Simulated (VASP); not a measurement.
# S (R-3m) in VASP: further runs

The runs below take S through single point, relaxation of cell and atoms, with PBEsol.

All numbers are computed with VASP 6.6.1; they aren't measurements. Logs are shortened: lines on timing, memory, paths and dates and some standing lists are left out, and cuts for length are marked.

### Step 1. The cell of the first run

The structure is trigonal, space group R-3m (No. 166). Conventional cell: a = 3.357 Å, b = 3.357 Å, c = 2.659 Å, α = 90.00°, β = 90.00°, γ = 120.00°. S (site symmetry -3m) has 14 S at 2.13 to 2.66 Å within 2.8 Å.

### Step 2. Single point, PBEsol

INCAR

```
PREC     = Accurate       # precision mode
ENCUT    = 500            # plane-wave cutoff, eV
EDIFF    = 1E-6           # SCF threshold, eV
ISMEAR   = 0              # smearing method
SIGMA    = 0.1            # smearing width, eV
LREAL    = False          # projectors in reciprocal space
LASPH    = True           # aspherical terms in the spheres
NELM     = 120            # most SCF steps
ALGO     = Normal         # electronic algorithm
ISIF     = 2              # what is computed and relaxed
LWAVE    = False          # write WAVECAR
LCHARG   = True           # write CHGCAR
GGA      = PS             # functional
LELF     = True           # ELF
LVHAR    = True         
NBANDS   = 9              # bands
GGA_COMPAT= False
```

KPOINTS

```
Automatic mesh
0
Gamma
  12 12 12
```

POSCAR

```
S
1.0
    1.6783984045      0.9690237707      0.8864967077
   -1.6783984045      0.9690237707      0.8864967077
    0.0000000000     -1.9380475413      0.8864967077
S
1
Direct
    0.0000000000      0.0000000000      0.0000000000
```

Potentials or basis: VASP PAW PBE potentials, release 64 (S).

Run with:

```sh
$ cat potpaw_PBE.64/S/POTCAR > POTCAR
$ mpirun -np 1 vasp_std > vasp.out
```

OUTCAR:

```text
PREC = Accurate
   ENCUT = 500
   EDIFF = 1E-6
   ISMEAR = 0
   LREAL = False
   LASPH = True
   NELM = 120
   ISIF = 2
   GGA = PS

 ion  position               nearest neighbor table
   1  0.000  0.000  0.000-

  LATTYP: Found a trigonal (rhomboedric) cell.
 ALAT       =     2.1311744849
 COS(alpha) =    -0.2404580895

  Lattice vectors:

 A1 = (   1.6783984045,   0.9690237707,   0.8864967077)
 A2 = (  -1.6783984045,   0.9690237707,   0.8864967077)
 A3 = (   0.0000000000,  -1.9380475413,   0.8864967077)

Analysis of symmetry for initial positions (statically):
=====================================================================
 Subroutine PRICEL returns:
 Original cell was already a primitive cell.

 Routine SETGRP: Setting up the symmetry group for a
 trigonal (rhombohedral) supercell.

 Subroutine GETGRP returns: Found 12 space group operations
 (whereof 12 operations were pure point group operations)
 out of a pool of 12 trial point group operations.

The static configuration has the point symmetry D_3d.

Analysis of symmetry for dynamics (positions and initial velocities):
=====================================================================
 Subroutine PRICEL returns:
 Original cell was already a primitive cell.

 Routine SETGRP: Setting up the symmetry group for a
 trigonal (rhombohedral) supercell.

 Subroutine GETGRP returns: Found 12 space group operations
 (whereof 12 operations were pure point group operations)
 out of a pool of 12 trial point group operations.

The dynamic configuration has the point symmetry D_3d.

 Subroutine INISYM returns: Found 12 space group operations
 (whereof 12 operations are pure point group operations),
 and found     1 'primitive' translations

----------------------------------------------------------------------------------------

                                     Primitive cell

  volume of cell :       8.6508

  direct lattice vectors                    reciprocal lattice vectors
     1.678398404  0.969023771  0.886496708     0.297903048  0.171994405  0.376011925
    -1.678398404  0.969023771  0.886496708    -0.297903048  0.171994405  0.376011925
     0.000000000 -1.938047541  0.886496708     0.000000000 -0.343988810  0.376011925

  length of vectors
     2.131174485  2.131174485  2.131174485     0.509620711  0.509620711  0.509620711

  position of ions in fractional coordinates (direct lattice)
     0.000000000  0.000000000  0.000000000

  ion indices of the primitive-cell ions
   primitive index   ion index
                 1           1

----------------------------------------------------------------------------------------

 KPOINTS: Automatic mesh

Automatic generation of k-mesh.
 Grid dimensions read from file:
 generate k-points for:   12   12   12

 Generating k-lattice:

  Cartesian coordinates                     Fractional coordinates (reciprocal lattice)
     0.024825254  0.014332867  0.031334327     0.083333333  0.000000000  0.000000000
    -0.024825254  0.014332867  0.031334327     0.000000000  0.083333333  0.000000000
     0.000000000 -0.028665734  0.031334327     0.000000000  0.000000000  0.083333333

  Length of vectors
     0.042468393  0.042468393  0.042468393

  Shift w.r.t. Gamma in fractional coordinates (k-lattice)
     0.000000000  0.000000000  0.000000000

 Subroutine IBZKPT returns following result:
 ===========================================

 Found    189 irreducible k-points:

 Following reciprocal coordinates:
            Coordinates               Weight
  0.000000  0.000000  0.000000      1.000000
  0.083333 -0.000000 -0.000000      6.000000
  0.166667  0.000000  0.000000      6.000000
  0.250000 -0.000000  0.000000      6.000000
  0.333333 -0.000000  0.000000      6.000000
  0.416667 -0.000000  0.000000      6.000000
[... 16 lines left out ...]
  0.500000  0.166667  0.000000     12.000000
 -0.416667  0.166667  0.000000     12.000000
 [... further k-points ...]
   k-points           NKPTS =    189   k-points in BZ     NKDIM =    189   number of bands    NBANDS=      9
   number of dos      NEDOS =    301   number of ions     NIONS =      1
   total plane-waves  NPLWV =   4096
   dimension x,y,z NGX =    16 NGY =   16 NGZ =   16
   dimension x,y,z NGXF=    32 NGYF=   32 NGZF=   32
   ions per type =               1
   NGX,Y,Z   is equivalent  to a cutoff of  12.48, 12.48, 12.48 a.u.
   NGXF,Y,Z  is equivalent  to a cutoff of  24.96, 24.96, 24.96 a.u.
 SYSTEM =  unknown system
   PREC   = accura    normal or accurate (medium, high low for compatibility)
   ISTART =      0    job   : 0-new  1-cont  2-samecut
   ICHARG =      2    charge: 1-file 2-atom 10-const
   ISPIN  =      1    spin polarized calculation?
   LNONCOLLINEAR =      F non collinear calculations
   LSORBIT =      F    spin-orbit coupling
   LASPH  =      T    aspherical Exc in radial PAW
   ENCUT  =  500.0 eV  36.75 Ry    6.06 a.u.   3.89  3.89  3.89*2*pi/ulx,y,z
   NELM   =    120;   NELMIN=  2; NELMDL= -5     # of ELM steps
   EDIFF  = 0.1E-05   stopping-criterion for ELM
   LREAL  =      F    real-space projection
   EDIFFG = 0.1E-04   stopping-criterion for IOM
   NSW    =      0    number of steps for IOM
   IBRION =     -1    ionic relax: 0-MD 1-quasi-New 2-CG
   NFREE  =      0    steps in history (QN), initial steepest desc. (CG)
   ISIF   =      2    stress and relaxation
   ISYM   =      2    0-nonsym 1-usesym 2-fastsym
   POTIM  = 0.5000    time-step for ionic-motion
   TEBEG  =    0.0;   TEEND  =   0.0 temperature during run
   PSTRESS=    0.0 pullay stress
   NELECT =       6.0000    total number of electrons
   NUPDOWN=      -1.0000    fix difference up-down
   EMIN   =  10.00;   EMAX   =-10.00  energy-range for DOS
   EFERMI =   0.00;   METHOD = LEGACY
   ISMEAR =     0;   SIGMA  =   0.10  broadening in eV -4-tet -1-fermi 0-gaus
   EFERMI_NEDOS =   21; number of points for ismear=-14 and -15
   IALGO  =     38    algorithm
   IMIX   =      4    mixing-type and parameters
     AMIX     =   0.40;   BMIX     =  1.00
     AMIX_MAG =   1.60;   BMIX_MAG =  1.00
  volume/ion in A,a.u.               =       8.65        58.38
  Fermi-wavevector in a.u.,A,eV,Ry     =   1.449125  2.738450 28.571749  2.099964
  Thomas-Fermi vector in A             =   2.566888
   LORBIT       =      0    0 simple, 1 ext, 2 COOP (PROOUT), +10 PAW based schemes
   GGA     = PS    functional components
   LHFCALC =     F    Hartree Fock is set to
   AEXX    =    0.0000 exact exchange contribution
   IVDW    =     0    specifies the selected vdW correction
   LEPSILON=     F    determine dielectric tensor
   LRPA    =     F    only Hartree local field effects (RPA)
 non-spin polarized calculation
 Gauss-broadening in eV      SIGMA  =   0.10
  energy-cutoff  :      500.00
  volume of cell :        8.65
 maximum number of plane-waves:       228
   NGX =  7   NGY =  7   NGZ =  7

 number of electron       6.0000002 magnetization

 Free energy of the ion-electron system (eV)
  ---------------------------------------------------
  ext. energy  EPLUGINS =         0.00000000
  ---------------------------------------------------
  free energy    TOTEN  =        -1.69290137 eV

  energy without entropy =       -1.69149257  energy(sigma->0) =       -1.69219697

 E-fermi :  19.2481     XC(G=0): -14.2019

 val. band max:       19.2442648775   @ k =  -0.3333   0.1667   0.1667
 cond. band min:      19.2725302381   @ k =  -0.4167   0.4167   0.4167
 fundamental gap:      0.0282653605
 Fermi energy:        19.2481346935

 k-point     1 :       0.0000    0.0000    0.0000
  band No.  band energies     occupation
      1      -6.4482      2.00000
      2      23.4718      0.00000
      3      26.6689      0.00000
      4      26.6689      0.00000
      5      27.4077      0.00000
      6      27.4077      0.00000
      7      35.0516      0.00000
      8      41.2309      0.00000
      9      41.2309      0.00000

 k-point     2 :       0.0833   -0.0000   -0.0000
  band No.  band energies     occupation
      1      -6.1977      2.00000
      2      21.6853      0.00000
      3      24.3459      0.00000
      4      25.8739      0.00000
      5      28.2843      0.00000
      6      31.0316      0.00000
      7      35.2744      0.00000
      8      40.0343      0.00000
      9      40.3966      0.00000

 k-point     3 :       0.1667    0.0000    0.0000
  band No.  band energies     occupation
      1      -5.4487      2.00000
      2      17.5150      2.00000
      3      23.7387      0.00000
      4      25.0698      0.00000
      5      29.0800      0.00000
      6      34.0792      0.00000
      7      35.3643      0.00000
      8      38.6064      0.00000
      9      40.4269      0.00000

 k-point     4 :       0.2500   -0.0000    0.0000
  band No.  band energies     occupation
      1      -4.2101      2.00000
      2      13.3193      2.00000
      3      23.3421      0.00000
      4      24.6088      0.00000
      5      28.9179      0.00000
      6      33.2039      0.00000
      7      38.0267      0.00000
      8      38.6215      0.00000
      9      42.0017      0.00000

 k-point     5 :       0.3333   -0.0000    0.0000
  band No.  band energies     occupation
      1      -2.5032      2.00000
      2       9.4299      2.00000
      3      23.0837      0.00000
      4      24.5400      0.00000
      5      27.8941      0.00000
      6      31.8018      0.00000
      7      40.0869      0.00000
      8      41.1983      0.00000
      9      43.8557      0.00000

 k-point     6 :       0.4167   -0.0000    0.0000
  band No.  band energies     occupation
      1      -0.4016      2.00000
      2       5.9989      2.00000
      3      22.9594      0.00000
      4      24.8749      0.00000
      5      26.6596      0.00000
      6      30.8252      0.00000
      7      42.1294      0.00000
      8      44.0124      0.00000
      9      45.8971      0.00000
[... 169 lines left out ...]
 k-point    21 :       0.3333    0.1667    0.0000
  band No.  band energies     occupation
      1      -0.3550      2.00000
      2       8.0798      2.00000
      3      15.7465      2.00000
      4      22.9589      0.00000
      5      31.4343      0.00000
      6      36.7782      0.00000
      7      39.8782      0.00000
      8      43.3361      0.00000
      9      46.0887      0.00000

 k-point    22 :       0.4167    0.1667   -0.0000
  band No.  band energies     occupation
      1       1.7674      2.00000
      2       5.1649      2.00000
      3      16.3518      2.00000
      4      23.4461      0.00000
      5      30.2926      0.00000
      6      35.7024      0.00000
      7      39.5697      0.00000
      8      42.4202      0.00000
      9      46.6913      0.00000

 k-point    23 :       0.5000    0.1667    0.0000
  band No.  band energies     occupation
      1       1.3084      2.00000
      2       5.7089      2.00000
      3      17.3764      2.00000
      4      24.2093      0.00000
      5      29.4516      0.00000
      6      33.9222      0.00000
      7      38.4794      0.00000
      8      40.9189      0.00000
      9      45.8955      0.00000

 k-point    24 :      -0.4167    0.1667    0.0000
  band No.  band energies     occupation
      1      -0.8573      2.00000
      2       8.8235      2.00000
      3      18.7584      2.00000
      4      25.0838      0.00000
      5      28.9141      0.00000
      6      32.0023      0.00000
      7      37.1992      0.00000
      8      38.9895      0.00000
      9      43.6984      0.00000

 [... further k-points ...]

------------------------ aborting loop because EDIFF is reached ----------------------------------------

  FORCE on cell =-STRESS in cart. coord.  units (eV):
  Direction    XX          YY          ZZ          XY          YZ          ZX
  --------------------------------------------------------------------------------------
  -------------------------------------------------------------------------------------
  Total        8.6778924      8.6778924      8.6039612      0.0000000      0.0000000      0.0000000
  in kB     1607.1890886   1607.1890887   1593.4966636      0.0000000      0.0000001      0.0000000
  external PRESSURE =    1602.6249470 kB  Pullay stress =       0.0000000 kB

 VOLUME and BASIS-vectors are now :
 -----------------------------------------------------------------------------
  energy-cutoff  :      500.00
  volume of cell :        8.65
      direct lattice vectors                 reciprocal lattice vectors
     1.678398404  0.969023771  0.886496708     0.297903048  0.171994405  0.376011925
    -1.678398404  0.969023771  0.886496708    -0.297903048  0.171994405  0.376011925
     0.000000000 -1.938047541  0.886496708     0.000000000 -0.343988810  0.376011925

 POSITION                                       TOTAL-FORCE (eV/Angst)
 -----------------------------------------------------------------------------------
      0.00000      0.00000      0.00000         0.000000      0.000000      0.000000
 -----------------------------------------------------------------------------------
    total drift:                               -0.000000      0.000000      0.000000

  FREE ENERGIE OF THE ION-ELECTRON SYSTEM (eV)
  ---------------------------------------------------
  free  energy   TOTEN  =        -1.6929013741 eV

  energy  without entropy=       -1.6914925737  energy(sigma->0) =       -1.69219697
```

Wall time 2.5 s (1 thread of Intel Xeon 8481C, shared host); peak memory 0.12 GiB.

Results:

- Free energy: -1.6929 eV
- Pressure: 160.3 GPa
- Band gap on the k mesh: zero (bands 3 and 4 overlap by 14.14 eV)

Stress tensor (GPa, compression positive):
```
160.72   0.00   0.00
  0.00 160.72   0.00
  0.00   0.00 159.35
```

Levels at points of the mesh, in eV from the Fermi level:
| k point | band 1 | band 2 | band 3 | band 4 | band 5 | band 6 |
| --- | --- | --- | --- | --- | --- | --- |
| (0.00, 0.00, 0.00) | -25.70 | 4.22 | 7.42 | 7.42 | 8.16 | 8.16 |
| (0.50, 0.00, 0.00) | -17.97 | -15.37 | 3.68 | 6.30 | 6.40 | 11.23 |
| (0.50, 0.50, 0.00) | -13.77 | -13.51 | -4.69 | 0.83 | 7.49 | 11.71 |
| (0.50, 0.50, 0.50) | -7.94 | -7.94 | -5.19 | -3.99 | -0.76 | -0.76 |

Caveat: the cell stands under pressure; the PAW data sets were made with another functional, which shifts forces and pressure a little.

### Step 3. Relaxation of cell and atoms, PBEsol, target pressure 160 GPa, at which the enthalpy is minimised

INCAR

```
SYSTEM = S
  PREC = Accurate
  ENCUT = 500
  EDIFF = 1E-7
  ISMEAR = 0
  SIGMA = 0.1
  LREAL = .FALSE.
  LASPH = .TRUE.
  NELM = 120
  ALGO = Normal
  ISIF = 3
  LWAVE = .FALSE.
  LCHARG = .FALSE.
  GGA = PS
  IBRION = 2
  NSW = 100
  EDIFFG = -0.002
  PSTRESS = 1600.0
  GGA_COMPAT = .FALSE.
  NELMIN = 4
```

KPOINTS

```
Automatic mesh
0
G
  21 21 21
  0 0 0
```

POSCAR is that of step 2.

Potentials or basis: VASP PAW PBE potentials, release 64 (S).

Run with:

```sh
$ cat potpaw_PBE.64/S/POTCAR > POTCAR
$ mpirun -np 1 vasp_std > vasp.out
```

Wall time 61 s (1 thread of Intel Xeon 8481C, shared host); peak memory 0.15 GiB.

It converged, with:

```
Free energy                                                : -1.6781 eV
Relaxed volume                                             : 8.62 Å³/atom
Relaxed cell                                               : a = 2.132 Å, b = 2.132 Å, c = 2.132 Å, α = 104.12°, β = 104.12°, γ = 104.12°
Space group after relaxing (to 0.1 Å)                      : R-3m (No. 166)
Energy change on relaxing (the run minimises the enthalpy) : +27.1 meV/atom
Ionic steps                                                : 8
Pressure after relaxing                                    : 160.0 GPa
Band gap on the k mesh                                     : zero (bands 3 and 4 overlap by 14.52 eV)
```

The path:
```
step  energy change (eV)  largest force (eV/Å)  pressure (GPa)  volume (Å³)
   1              0.0000                0.0000          158.76         8.65
   2              0.0835                0.0000          163.70         8.57
   3              0.0417                0.0000          161.21         8.61
   4             -0.0005                0.0000          157.88         8.65
   5              0.0254                0.0000          159.91         8.62
   6              0.0257                0.0000          159.94         8.62
   7              0.0282                0.0000          160.08         8.62
   8              0.0271                0.0000          160.02         8.62
```

Final structure:
```cif
data_structure
_symmetry_space_group_name_H-M 'P 1'
_symmetry_Int_Tables_number 1
_cell_length_a 2.1318
_cell_length_b 2.1318
_cell_length_c 2.1318
_cell_angle_alpha 104.125
_cell_angle_beta 104.125
_cell_angle_gamma 104.125
_cell_volume 8.62
loop_
_atom_site_label
_atom_site_type_symbol
_atom_site_fract_x
_atom_site_fract_y
_atom_site_fract_z
_atom_site_occupancy
S1 S 0.00000 0.00000 0.00000 1
```

Levels at points of the mesh, in eV from the Fermi level:
```tsv
k point	band 1	band 2	band 3	band 4	band 5	band 6	band 7
(0.00, 0.00, 0.00)	-25.73	4.32	7.53	7.53	8.29	8.29	15.75
```

Caveat: the cell is relaxed towards a set pressure, so the run minimises the enthalpy, not the energy; the PAW data sets were made with another functional, which shifts forces and pressure a little.

The gap in the log of VASP goes by the Fermi energy; the results here count the filled bands.